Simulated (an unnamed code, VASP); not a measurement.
**Rb4O in VASP and in the unnamed code**

```
Rb O
1.0
    -4.40219    4.40219    4.40219
     4.40219   -4.40219    4.40219
     4.40219    4.40219   -4.40219
Rb O
4 1
Direct
  0.00000 0.66492 0.00000
  0.33508 0.33508 0.33508
  0.00000 0.00000 0.66492
  0.66492 0.00000 0.00000
  0.00000 0.00000 0.00000
```

Change from the starting cell: species swapped into the GeF4 type (I-43m, No. 217).

Alike in both runs: functional PBE; k mesh 6 × 6 × 6; occupations gaussian, width 0.1 eV; no spin polarisation.

The unnamed code relaxed the structure, and its values are those at the end. VASP's run is a single point on that final structure, the one shown.

|  | VASP | unnamed code |
| --- | --- | --- |
| version | VASP 6.6.1 | unnamed code |
| potentials or method | VASP PAW PBE potentials, release 64 (Rb_sv, O) | scalar-relativistic, plane waves, PAW |
| plane-wave cutoff (eV) | 520 | 420 |
| valence electrons in the cell | 42 | 42 |

The unnamed code gave:

- gap on the k mesh at the Fermi level (eV): none
- pressure (GPa): 0.0
- rms of the force components (eV/Å): 0.000

Task: What did VASP give for the same quantities?

Result: gap on the k mesh at the Fermi level (eV): none; pressure (GPa): 0.1; rms of the force components (eV/Å): 0.014.

A gap of «none» marks a metal or a gap that the smearing closes. With one functional, cell and mesh, what is left measures potentials, basis and numerics.

Run times:

- unnamed code: 123 s of wall time on 1 thread of an Arm Neoverse N1, started by `dft run input.yaml --threads 1 --pin off --max-ram 2560MiB --backend cpu --events-out ev --progress --plain --runs-dir out`.

Each run was timed once on a shared host, so it is rough. The unnamed code's time covers its whole relaxation, of 5 steps. The unnamed code was a development build.
